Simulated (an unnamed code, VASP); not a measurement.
## W: VASP beside the unnamed code

```
W
1.0
    -1.59182    1.59182    1.59182
     1.59182   -1.59182    1.59182
     1.59182    1.59182   -1.59182
W
1
Direct
  0.00000 0.00000 0.00000
```

Alike in both runs: functional PBE; k mesh 16 × 16 × 16; occupations fermi-dirac, width 0.15 eV; no spin polarisation.

The unnamed code relaxed the structure, and its values are those at the end. VASP's run is a single point on that final structure, the one shown.

|  | VASP | unnamed code |
| --- | --- | --- |
| version | VASP 6.6.1 | unnamed code |
| potentials or method | VASP PAW PBE potentials, release 64 (W_sv) | scalar-relativistic, plane waves, PAW |
| plane-wave cutoff (eV) | 500 | 420 |
| valence electrons in the cell | 14 | 14 |

The unnamed code gave:

- gap on the k mesh at the Fermi level (eV): none
- pressure (GPa): 0.0

Estimate VASP's values.

gap on the k mesh at the Fermi level (eV): none; pressure (GPa): 0.4.

A gap of «none» marks a metal or a gap that the smearing closes.

Spin-orbit coupling is off throughout.

Time and hardware:

- unnamed code: 2 s of wall time on 4 threads of an Arm Neoverse V2, started by `dft run input.yaml --threads 4 --pin off --max-ram 10240MiB --backend cpu --events-out ev --progress --plain --runs-dir out`.

Each run was timed once on a shared host, so it is rough. The unnamed code's time covers its whole relaxation, of 4 steps. The unnamed code was a development build.
